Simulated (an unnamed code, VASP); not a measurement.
## Two plane-wave programs on Sc4GeSe

Contents of INCAR:

```
ALGO     = Normal         # electronic algorithm
EDIFF    = 1E-7           # SCF threshold, eV
ENCUT    = 520            # plane-wave cutoff, eV
GGA      = PE             # functional
ISIF     = 2              # what is computed and relaxed
ISMEAR   = 0              # smearing method
ISPIN    = 2              # spin polarisation
LASPH    = T              # aspherical terms in the spheres
LCHARG   = T              # write CHGCAR
LELF     = T              # ELF
LMAXMIX  = 4              # l up to which the mixer works
LORBIT   = 11             # projections on sites
LREAL    = F              # projectors in reciprocal space
LVHAR    = T            
LWAVE    = F              # write WAVECAR
MAGMOM   = 1 1 1 1 0 0    # initial moments
NBANDS   = 45             # bands
NELM     = 150            # most SCF steps
PREC     = Accurate       # precision mode
SIGMA    = 0.1            # smearing width, eV
```

The input KPOINTS:

```
k-points
0
Gamma
  4 4 4
```

Contents of POSCAR:

```
Sc4GeSe
1.0
   -3.9914585061      3.9914585061      2.6669503028
    3.9914585061     -3.9914585061      2.6669503028
    3.9914585061      3.9914585061     -2.6669503028
Sc Ge Se
4 1 1
Direct
    0.0000000000      0.3187234987      0.3187234987
    0.0000000000      0.6812765013      0.6812765013
    0.3187234987      0.0000000000      0.3187234987
    0.6812765013      0.0000000000      0.6812765013
    0.5000000000      0.5000000000      0.0000000000
    0.0000000000      0.0000000000      0.0000000000
```

Input for the unnamed code:

```yaml
crystal:
  lattice:
    - [-3.9914585061, 3.9914585061, 2.6669503028]
    - [3.9914585061, -3.9914585061, 2.6669503028]
    - [3.9914585061, 3.9914585061, -2.6669503028]
  atoms:
    - { symbol: Sc, position: [0.0, 0.3187234987, 0.3187234987], spin: 1.0 }
    - { symbol: Sc, position: [0.0, 0.6812765013, 0.6812765013], spin: 1.0 }
    - { symbol: Sc, position: [0.3187234987, 0.0, 0.3187234987], spin: 1.0 }
    - { symbol: Sc, position: [0.6812765013, 0.0, 0.6812765013], spin: 1.0 }
    - { symbol: Ge, position: [0.5, 0.5, 0.0] }
    - { symbol: Se, position: [0.0, 0.0, 0.0] }
basis:
  ecutwfc: 420
kpoints:
  mp_grid: { grid: [4, 4, 4] }
hamiltonian:
  xc: pbe
scf:
  occupations: { method: gaussian, width: 0.1 }
  lower_state_search: "off"
output:
  forces: true
  stress: true
  eigenvalues: true
  populations: true
magnetization:
  spin_polarized: true
```

Alike in both runs: task single point; functional PBE; k mesh 4 × 4 × 4; occupations gaussian, width 0.1 eV; collinear spin.

|  | VASP | unnamed code |
| --- | --- | --- |
| version | VASP 6.6.1 | unnamed code |
| potentials or method | VASP PAW PBE potentials, release 64 (Sc_sv, Ge_d, Se) | scalar-relativistic, plane waves, PAW |
| plane-wave cutoff (eV) | 520 | 420 |
| valence electrons in the cell | 64 | 74 |

The unnamed code gave:

| Item | Value |
| --- | --- |
| gap on the k mesh at the Fermi level (eV) | none |
| pressure (GPa) | 0.1 |
| traceless stress, the component that is largest in VASP (GPa) | -0.10 |
| rms of the force components (eV/Å) | 0.000 |
| net moment per atom (μB) | 0.00 |

Which values does VASP return?

gap on the k mesh at the Fermi level (eV): none; pressure (GPa): 0.2; traceless stress, the component that is largest in VASP (GPa): -0.14; rms of the force components (eV/Å): 0.012; net moment per atom (μB): 0.00.

Atom by atom the forces differ by 0.012 eV/Å (rms over components). A gap of «none» marks a metal or a gap that the smearing closes. The functional is the same, so the differences come from potentials, cutoffs and numerics. VASP's potentials hold 64 valence electrons a cell and the unnamed code's 74, so a difference there can come from the potentials and not from the codes. The unnamed code's warnings: seeded moment not kept.

How long it took:

|  | unnamed code | VASP |
| --- | --- | --- |
| wall time | 89 s | not given |
| run on | 1 thread | 1 core |
| processor | Intel Xeon at 2.5 GHz (Skylake/Cascade Lake) | Intel Xeon 8259CL |
| launch command | `dft run input.yaml --threads 1 --pin off --max-ram 2560MiB --backend cpu --events-out ev --progress --plain --runs-dir out` | `mpirun -np 1 vasp_std > vasp.out` |

Each time is that of a single run on a host shared with other jobs, which can slow it. A time includes anything else that the run computed. The unnamed code was a development build. These times show the scale of the cost.
